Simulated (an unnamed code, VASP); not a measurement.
## Sn2TeO3 in VASP and in the unnamed code

```
CELL_PARAMETERS angstrom
4.82801 0.00000 0.00000
-2.41401 4.18118 0.00000
0.00000 0.00000 6.69011
ATOMIC_POSITIONS crystal
Sn 0.00000 0.00000 0.72411
Sn 0.00000 0.00000 0.27589
Te 0.66667 0.33333 0.00000
O 0.17442 0.82558 0.50000
O 0.17442 0.34885 0.50000
O 0.65115 0.82558 0.50000
```

Alike in both runs: functional PBE; k mesh 3 × 3 × 2; occupations gaussian, width 0.15 eV; no spin polarisation.

The unnamed code relaxed the structure, and its values are those at the end. VASP's run is a single point on that final structure, the one shown.

|  | VASP | unnamed code |
| --- | --- | --- |
| version | VASP 6.6.1 | unnamed code |
| potentials or method | VASP PAW PBE potentials, release 64 (Sn_d, Te, O) | scalar-relativistic, plane waves, PAW |
| plane-wave cutoff (eV) | 600 | 420 |
| valence electrons in the cell | 52 | 62 |

|  | VASP | unnamed code | unnamed code less VASP |
| --- | --- | --- | --- |
| gap on the k mesh at the Fermi level (eV) | none | none | - |
| pressure (GPa) | 0.1 | 0.0 | -0.13 |
| rms of the force components (eV/Å) | 0.063 | 0.007 | -0.0565 |

A gap of «none» marks a metal or a gap that the smearing closes. VASP's potentials hold 52 valence electrons a cell and the unnamed code's 62, so a difference there can come from the potentials and not from the codes.

The k mesh is coarse, so the values compare programs but aren't converged. Spin-orbit coupling is off throughout.

How long it took:

- unnamed code: 63 s of wall time on 1 thread of an Arm Neoverse V1, started by `dft run input.yaml --threads 1 --pin off --max-ram 2560MiB --backend cpu --events-out ev --progress --plain --runs-dir out`.

Each time is that of a single run on a host shared with other jobs, which can slow it. The unnamed code's time covers its whole relaxation, of 17 steps. The unnamed code was a development build.
